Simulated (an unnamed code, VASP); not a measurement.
## Two plane-wave programs on PbS

The input INCAR:

```
SYSTEM = PbS
ALGO     = Normal         ! electronic algorithm
EDIFF    = 1E-7           ! SCF threshold, eV
ENCUT    = 520            ! plane-wave cutoff, eV
GGA      = PE             ! functional
ISIF     = 2              ! what is computed and relaxed
ISMEAR   = -1             ! smearing method
LASPH    = .True.         ! aspherical terms in the spheres
LCHARG   = .True.         ! write CHGCAR
LELF     = .True.         ! ELF
LREAL    = .False.        ! projectors in reciprocal space
LVHAR    = .True.       
LWAVE    = .False.        ! write WAVECAR
NBANDS   = 50             ! bands
NELM     = 80             ! most SCF steps
PREC     = Accurate       ! precision mode
SIGMA    = 0.02           ! smearing width, eV
```

KPOINTS

```
k-points
0
Gamma
  4 6 4
  0 0 0
```

The input POSCAR:

```
PbS
1.0
    8.3969062019      0.0000000000      0.0000000000
    0.0000000000      4.1985378032      0.0000000000
    0.0000000000      0.0000000000      5.9549033781
Pb S
4 4
Direct
    0.1248374606      0.7500000000      0.7501601666
    0.6248374606      0.7500000000      0.7498398334
    0.8751625394      0.2500000000      0.2498398334
    0.3751625394      0.2500000000      0.2501601666
    0.8753330558      0.2500000000      0.7502173291
    0.3753330558      0.2500000000      0.7497826709
    0.1246669442      0.7500000000      0.2497826709
    0.6246669442      0.7500000000      0.2502173291
```

Input for the unnamed code:

```yaml
crystal:
  lattice:
    - [8.3969062019, 0.0, 0.0]
    - [0.0, 4.1985378032, 0.0]
    - [0.0, 0.0, 5.9549033781]
  atoms:
    - { symbol: Pb, position: [0.1248374606, 0.75, 0.7501601666] }
    - { symbol: Pb, position: [0.6248374606, 0.75, 0.7498398334] }
    - { symbol: Pb, position: [0.8751625394, 0.25, 0.2498398334] }
    - { symbol: Pb, position: [0.3751625394, 0.25, 0.2501601666] }
    - { symbol: S, position: [0.8753330558, 0.25, 0.7502173291] }
    - { symbol: S, position: [0.3753330558, 0.25, 0.7497826709] }
    - { symbol: S, position: [0.1246669442, 0.75, 0.2497826709] }
    - { symbol: S, position: [0.6246669442, 0.75, 0.2502173291] }
kpoints:
  mp_grid: { grid: [4, 6, 4] }
  band_path:
    path:
      - [[0.0, 0.0, 0.0], [0.5, 0.0, 0.0], [0.5, 0.5, 0.0], [0.0, 0.5, 0.0], [0.0, 0.0, 0.0], [0.0, 0.0, 0.5], [0.5, 0.0, 0.5], [0.5, 0.5, 0.5], [0.0, 0.5, 0.5], [0.0, 0.0, 0.5]]
      - [[0.5, 0.0, 0.0], [0.5, 0.0, 0.5]]
      - [[0.0, 0.5, 0.0], [0.0, 0.5, 0.5]]
      - [[0.5, 0.5, 0.0], [0.5, 0.5, 0.5]]
    npoints: 10
hamiltonian:
  xc: pbe
scf:
  occupations: { method: fermi_dirac, width: 0.02 }
  n_extra_bands: 6
output:
  forces: true
  stress: true
  eigenvalues: true
```

Alike in both runs: task single point; functional PBE; k mesh 4 × 6 × 4; occupations fermi-dirac, width 0.02 eV; no spin polarisation.

|  | VASP | unnamed code |
| --- | --- | --- |
| version | VASP 6.6.1 | unnamed code |
| potentials or method | VASP PAW PBE potentials, release 64 (Pb_d, S) | plane waves, PAW |
| plane-wave cutoff (eV) | 520 | 420 |
| valence electrons in the cell | 80 | 80 |

The unnamed code gave:

| Item | Value |
| --- | --- |
| pressure (GPa) | 1.9 |

Question: Estimate VASP's values.

Answer: Pressure (GPa): 1.8.

Neither program's run includes spin-orbit coupling.

Run times:

- unnamed code: 17 s of wall time on 2 threads of an AMD EPYC 7R13 (Zen 3), started by `dft run input.yaml --threads 2 --pin off --max-ram 29491MiB --backend cpu --events-out ev --progress --plain --runs-dir out`.

Each run was timed once on a shared host, so it is rough. A run may also have computed things that aren't shown. The unnamed code was a development build. These times show the scale of the cost.
